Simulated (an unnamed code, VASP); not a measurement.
# One calculation of Ti2Cl, two programs

```xyz
6
Lattice="3.1526 0.0000 0.0000 -1.5763 2.7302 0.0000 0.0000 0.0000 11.6166" Properties=species:S:1:pos:R:3 pbc="T T T"
Ti    0.0000    1.8201    4.7904
Ti    0.0000    1.8201    1.0179
Ti    1.5763    0.9101   10.5987
Ti    1.5763    0.9101    6.8261
Cl    0.0000    0.0000    2.9041
Cl    0.0000    0.0000    8.7124
```

Alike in both runs: functional PBE; k mesh 12 × 12 × 4; occupations gaussian, width 0.1 eV; no spin polarisation.

The unnamed code relaxed the structure, and its values are those at the end. VASP's run is a single point on that final structure, the one shown.

|  | VASP | unnamed code |
| --- | --- | --- |
| version | VASP 6.6.1 | unnamed code |
| potentials or method | VASP PAW PBE potentials, release 64 (Ti_sv, Cl) | scalar-relativistic, plane waves, PAW |
| plane-wave cutoff (eV) | 520 | 420 |
| valence electrons in the cell | 62 | 62 |

```csv
,VASP,unnamed code,unnamed code less VASP
gap on the k mesh at the Fermi level (eV),none,none,-
pressure (GPa),0.0,0.0,-0.03
rms of the force components (eV/Å),0.018,0.000,-0.0179
```

A gap of «none» marks a metal or a gap that the smearing closes. The functional is the same, so the differences come from potentials, cutoffs and numerics.

Time and hardware:

- unnamed code: 165 s of wall time on 1 thread of an Intel Xeon at 2.5 GHz (Skylake/Cascade Lake), started by `dft run input.yaml --threads 1 --pin off --max-ram 2560MiB --backend cpu --events-out ev --progress --plain --runs-dir out`.

Each time is that of a single run on a host shared with other jobs, which can slow it. The unnamed code's time covers its whole relaxation, of 7 steps. The unnamed code was a development build.
